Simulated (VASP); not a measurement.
# ZnSe (R3m) in VASP: further runs, part 2 of 2

VASP 6.6.1.

### 3 Relaxation of the atoms, PBEsol (strained cell)

The input, INCAR:

```
PREC = Accurate
ENCUT = 450
EDIFF = 1E-7
ISMEAR = 0
SIGMA = 0.02
LREAL = False
LASPH = True
NELM = 120
ALGO = Normal
ISIF = 2
LWAVE = False
LCHARG = False
GGA = PS
IBRION = 2
NSW = 60
EDIFFG = -0.002
GGA_COMPAT = False
NELMIN = 4
```

The input, KPOINTS:

```
Automatic mesh
0
Gamma
  9 9 9
```

The input, POSCAR:

```
ZnSe
1.0
    0.0469450361      2.8495636913      2.8495636913
    2.8495636913      0.0469450361      2.8495636913
    2.8495636913      2.8495636913      0.0469450361
Zn Se
1 1
Direct
    0.0000000000      0.0000000000      0.0000000000
    0.2500000000      0.2500000000      0.2500000000
```

Potentials or basis: VASP PAW PBE potentials, release 64 (Zn, Se).

Run with:

```sh
$ cat potpaw_PBE.64/Zn/POTCAR potpaw_PBE.64/Se/POTCAR > POTCAR
$ mpirun -np 1 vasp_std > vasp.out
```

OUTCAR:

```text
PREC = Accurate
   ENCUT = 450
   EDIFF = 1E-7
   ISMEAR = 0
   LREAL = False
   LASPH = True
   NELM = 120
   ISIF = 2
   GGA = PS
   IBRION = 2
   NSW = 60
   EDIFFG = -0.002
   NELMIN = 4

 ion  position               nearest neighbor table
   1  0.000  0.000  0.000-   2 2.43   2 2.43   2 2.43   2 2.49
   2  0.250  0.250  0.250-   1 2.43   1 2.43   1 2.43   1 2.49

  LATTYP: Found a trigonal (rhomboedric) cell.
 ALAT       =     4.0301650460
 COS(alpha) =     0.5164043864

  Lattice vectors:

 A1 = (   0.0469450361,   2.8495636913,   2.8495636913)
 A2 = (   2.8495636913,   0.0469450361,   2.8495636913)
 A3 = (   2.8495636913,   2.8495636913,   0.0469450361)

Analysis of symmetry for initial positions (statically):
=====================================================================
 Subroutine PRICEL returns:
[... 304 lines left out ...]
      6      -4.6478      2.00000
      7       1.4560      2.00000
      8       1.6108      2.00000
      9       1.6108      2.00000
     10       2.7545      0.00000
     11       7.1062      0.00000
     12       7.3931      0.00000
     13       7.3931      0.00000
[... 354 lines left out ...]
  band No.  band energies     occupation
      1     -10.7295      2.00000
      2      -5.0112      2.00000
      3      -4.7806      2.00000
      4      -4.7742      2.00000
      5      -4.5991      2.00000
      6      -4.5122      2.00000
      7      -3.1228      2.00000
      8      -0.7082      2.00000
      9      -0.5377      2.00000
     10       4.4025      0.00000
     11       5.0214      0.00000
     12      11.8256      0.00000
     13      12.4151      0.00000

 [... further k-points ...]

------------------------ aborting loop because EDIFF is reached ----------------------------------------

  FORCE on cell =-STRESS in cart. coord.  units (eV):
  Direction    XX          YY          ZZ          XY          YZ          ZX
  --------------------------------------------------------------------------------------
  -------------------------------------------------------------------------------------
  Total       -0.1294906     -0.1294906     -0.1294906     -0.1873906     -0.1873906     -0.1873906
  in kB       -4.5967360     -4.5967360     -4.5967360     -6.6521062     -6.6521062     -6.6521062
  external PRESSURE =      -4.5967360 kB  Pullay stress =       0.0000000 kB
[... 17 lines left out ...]
  FREE ENERGIE OF THE ION-ELECTRON SYSTEM (eV)
  ---------------------------------------------------
  free  energy   TOTEN  =        -6.7681473861 eV

  energy  without entropy=       -6.7681473861  energy(sigma->0) =       -6.76814739

 reached required accuracy - stopping structural energy minimisation
```

CONTCAR:

```text
ZnSe
   1.00000000000000
     0.0469450361000000    2.8495636913000002    2.8495636913000002
     2.8495636913000002    0.0469450361000000    2.8495636913000002
     2.8495636913000002    2.8495636913000002    0.0469450361000000
  Zn              Se
     1     1
Direct
     0.0013821990848549    0.0013821990848549    0.0013821990848549
     0.2486178009151452    0.2486178009151452    0.2486178009151452

  0.00000000E+00  0.00000000E+00  0.00000000E+00
  0.00000000E+00  0.00000000E+00  0.00000000E+00
```

It took 2.2 min on 1 thread of Oxide Virtual Turin-like, shared host; peak memory 0.16 GiB.

Results:

```
Free energy               : -6.7681 eV
Energy gained by relaxing : 1.0 meV/atom
Ionic steps               : 4
Pressure after relaxing   : -0.5 GPa
Band gap on the k mesh    : 1.14 eV
```

Stress tensor (GPa, compression positive):
```
-0.46 -0.67 -0.67
-0.67 -0.46 -0.67
-0.67 -0.67 -0.46
```

The path:
```
step  energy change (eV)  largest force (eV/Å)  pressure (GPa)
   1              0.0000                0.1423           -0.39
   2             -0.0015                0.0734           -0.43
   3             -0.0020                0.0044           -0.46
   4             -0.0020                0.0002           -0.46
```

Final structure:
```
Zn Se
1.0
     0.04695    2.84956    2.84956
     2.84956    0.04695    2.84956
     2.84956    2.84956    0.04695
Zn Se
1 1
Direct
  0.00138 0.00138 0.00138
  0.24862 0.24862 0.24862
```

Levels at points of the mesh, in eV from the valence-band top:
```
           k point  band 5  band 6  band 7  band 8  band 9  band 10  band 11  band 12  band 13
(0.00, 0.00, 0.00)   -6.26   -6.26   -0.15    0.00    0.00     1.14     5.50     5.78     5.78
```

Caveat: the cell differs from its parent crystal (strained cell); the PAW data sets were made with another functional, which shifts forces and pressure a little.

### 4 Relaxation of the atoms, PBEsol (strained cell)

The input, INCAR:

```
PREC = Accurate
ENCUT = 450
EDIFF = 1E-7
ISMEAR = 0
SIGMA = 0.02
LREAL = F
LASPH = T
NELM = 120
ALGO = Normal
ISIF = 2
LWAVE = F
LCHARG = F
GGA = PS
IBRION = 2
NSW = 60
EDIFFG = -0.002
GGA_COMPAT = F
NELMIN = 4
```

The input, KPOINTS:

```
regular mesh
0
Gamma
  9 9 9
```

The input, POSCAR:

```
ZnSe
1.0
    0.0464535002      2.8498094592      2.8498094592
    2.8498094592      0.0464535002      2.8498094592
    2.8498094592      2.8498094592      0.0464535002
Zn Se
1 1
Direct
    0.0014024167      0.0014024167      0.0014024167
    0.2485975833      0.2485975833      0.2485975833
```

Run with:

```sh
$ cat potpaw_PBE.64/Zn/POTCAR potpaw_PBE.64/Se/POTCAR > POTCAR
$ mpirun -np 1 vasp_std > vasp.out
```

Run time: 51 s. Hardware: 1 thread of Oxide Virtual Turin-like, shared host; peak memory 0.15 GiB.

The run converged. Its results:

- Free energy: -6.7682 eV
- Energy gained by relaxing: 0.0 meV/atom
- Ionic steps: 2
- Pressure after relaxing: -0.5 GPa
- Band gap on the k mesh: 1.14 eV

Stress tensor (GPa, compression positive):
```
-0.49 -0.65 -0.65
-0.65 -0.49 -0.65
-0.65 -0.65 -0.49
```

Final structure:
```cif
data_structure
_symmetry_space_group_name_H-M 'P 1'
_symmetry_Int_Tables_number 1
_cell_length_a 4.0305
_cell_length_b 4.0305
_cell_length_c 4.0305
_cell_angle_alpha 58.920
_cell_angle_beta 58.920
_cell_angle_gamma 58.920
_cell_volume 45.16
loop_
_atom_site_label
_atom_site_type_symbol
_atom_site_fract_x
_atom_site_fract_y
_atom_site_fract_z
_atom_site_occupancy
Zn1 Zn 0.00138 0.00138 0.00138 1
Se1 Se 0.24862 0.24862 0.24862 1
```

Levels at points of the mesh, in eV from the valence-band top:
```tsv
k point	band 6	band 7	band 8	band 9	band 10	band 11	band 12	band 13
(0.00, 0.00, 0.00)	-6.26	-0.15	0.00	0.00	1.14	5.50	5.78	5.78
```

Caveat: the cell differs from its parent crystal (strained cell); the PAW data sets were made with another functional, which shifts forces and pressure a little.

### 5 Overview

```csv
task,cell,cutoff (eV),gap on the mesh (eV),pressure (GPa)
single point,"a = 4.031 Å, angles 58.9°, 2 atoms, atomic positions A",500,1.14,-0.4
relaxation of the atoms,"atoms relaxed from a = 4.030 Å, angles 58.9°, 2 atoms, atomic positions B",450,1.14,-0.5
relaxation of the atoms,"atoms relaxed from a = 4.031 Å, angles 58.9°, 2 atoms, atomic positions A",450,1.14,-0.5
```

Alike in all rows: level PBEsol; potentials or basis VASP PAW PBE potentials, release 64 (Zn, Se); no spin polarisation; k mesh 9 × 9 × 9; smearing gaussian 0.02 eV.

Caveats: the PAW data sets were made with another functional, which shifts forces and pressure a little.

Absolute energies hang on the potentials; compare differences alone.
